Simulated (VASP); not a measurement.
A run of VASP 6.6.1 is set up as follows.

INCAR

```
SYSTEM = Y
PREC = Accurate
ENCUT = 500
EDIFF = 1E-6
ISMEAR = 0
SIGMA = 0.1
LREAL = .False.
LASPH = .True.
NELM = 120
ALGO = Normal
ISIF = 2
LWAVE = .False.
LCHARG = .True.
GGA = PE
IVDW = 12
LELF = .True.
LVHAR = .True.
NBANDS = 18
GGA_COMPAT = .False.
```

Contents of KPOINTS:

```
regular mesh
0
Gamma
  15 15 8
  0 0 0
```

File POSCAR:

```
Y
1.0
    3.6059438903      0.0000000000      0.0000000000
   -1.8029719452      3.1228390136      0.0000000000
    0.0000000000      0.0000000000      5.5950249349
Y
2
Direct
    0.3333333333      0.6666666667      0.2500000000
    0.6666666667      0.3333333333      0.7500000000
```

Potentials or basis: VASP PAW PBE potentials, release 64 (Y_sv).

The run is started by

```bash
$ cat potpaw_PBE.64/Y_sv/POTCAR > POTCAR
$ mpirun -np 1 vasp_std > vasp.out
```

**Question.** What does it give for the pressure?

**Answer.** -0.1 GPa.

**Question.** What does it give for the band gap on the k mesh?

**Answer.** Zero (bands 11 and 12 overlap by 1.56 eV).

**Question.** What does it give for the dispersion energy per atom?

**Answer.** -0.350 eV.

The PBE+D3(BJ) single point behind this (2 atoms in its input) took 2.3 min of wall time on one MPI rank of Intel Xeon 8481C. The host was shared with other jobs.
